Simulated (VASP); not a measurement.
Input of a VASP 6.6.1 run:

The input INCAR:

```
SYSTEM = Au
PREC     = Accurate       ! precision mode
ENCUT    = 500            ! plane-wave cutoff, eV
EDIFF    = 1E-6           ! SCF threshold, eV
ISMEAR   = 0              ! smearing method
SIGMA    = 0.1            ! smearing width, eV
LREAL    = .False.        ! projectors in reciprocal space
LASPH    = .True.         ! aspherical terms in the spheres
NELM     = 120            ! most SCF steps
ALGO     = Normal         ! electronic algorithm
ISIF     = 2              ! what is computed and relaxed
LWAVE    = .False.        ! write WAVECAR
LCHARG   = .False.        ! write CHGCAR
GGA      = PS             ! functional
NBANDS   = 12             ! bands
GGA_COMPAT= .False.
```

File KPOINTS:

```
regular mesh
0
Gamma
  18 18 18
  0 0 0
```

The input POSCAR:

```
Au
1.0
    0.0000000000      2.0418182665      2.0418182665
    2.0418182665      0.0000000000      2.0418182665
    2.0418182665      2.0418182665      0.0000000000
Au
1
Direct
    0.0000000000      0.0000000000      0.0000000000
```

Potentials or basis: VASP PAW PBE potentials, release 64 (Au).

The run is started by

```bash
$ cat potpaw_PBE.64/Au/POTCAR > POTCAR
$ mpirun -np 1 vasp_std > vasp.out
```

(1) Estimate the pressure.

(2) What does it give for the band gap on the k mesh?

Answers

(1) -0.3 GPa.

(2) zero (an odd number of electrons rules out a gap without spin polarisation).

Caveat: the PAW data sets were made with another functional, which shifts forces and pressure a little; spin-orbit coupling is left out, which moves the levels of the heavy elements.

Time and hardware: the PBEsol single point behind this took 41 s of wall time on one MPI rank of Intel Xeon 8481C. The host was shared, so the time is rough.
